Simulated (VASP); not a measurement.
Set up this calculation in VASP 6.6.1, as the native input.

- Task: single point
- Functional: PBE
- Potentials or basis: VASP PAW PBE potentials, release 64 (Al, Ti_sv)
- Cutoff: 400 eV
- k mesh: 9 × 9 × 1
- Occupations: methfessel-paxton, width 0.1 eV
- Spin: no spin polarisation
- Dipole correction: yes
- Further INCAR settings: ALGO = Normal; EDIFF = 1e-06; NBANDS = 40; NELMDL = -8

The structure of TiAl14 lies in POSCAR:

```
TiAl14
1.0
    4.2859218586      2.4744781388      0.0000000000
   -4.2859218586      2.4744781388      0.0000000000
    0.0000000000      0.0000000000     21.3318491343
Al Ti
14 1
Direct
    0.0024158069      0.0000000000      0.2826616834
    0.3333333333      0.6690824736      0.2826616834
    0.6642508598      0.3309175264      0.2826616834
    0.3333333333      1.0000000000      0.3917109475
    0.6666666667      0.6666666667      0.3932296502
    0.0000000000      0.3333333333      0.3932296502
    0.6665686055      1.0000000000      0.5005398597
    0.0000980612      0.6667647279      0.5005398597
    0.3333333333      0.3332352721      0.5005398597
    0.0018185500      0.0000000000      0.6090540554
    0.3333333333      0.6684852167      0.6090540554
    0.6648481166      0.3315147833      0.6090540554
    0.6666666667      0.6666666667      0.7162708564
    0.0000000000      0.3333333333      0.7162708564
    0.3333333333      1.0000000000      0.7125071076
```

The input as run:

INCAR

```
SYSTEM = TiAl14
PREC = Accurate
ENCUT = 400
EDIFF = 1E-6
ISMEAR = 1
SIGMA = 0.1
LREAL = .False.
LASPH = .True.
NELM = 120
ALGO = Normal
ISIF = 2
LWAVE = .False.
LCHARG = .False.
LDIPOL = .True.
IDIPOL = 3
DIPOL = 0.5 0.5 0.500
GGA = PE
NBANDS = 40
GGA_COMPAT = .False.
NELMDL = -8
```

KPOINTS

```
regular mesh
0
Gamma
  9 9 1
  0 0 0
```

Potentials or basis: VASP PAW PBE potentials, release 64 (Al, Ti_sv).

The run is started by

```console
$ cat potpaw_PBE.64/Al/POTCAR potpaw_PBE.64/Ti_sv/POTCAR > POTCAR
$ mpirun -np 1 vasp_std > vasp.out
```

It gave:

The largest force is 0.007 eV/Å. The band gap on the k mesh is zero (bands 27 and 28 overlap by 1.07 eV).

Wall time 3.4 min on 1 thread of Intel Xeon 8481C (shared host), peak memory 0.43 GiB.
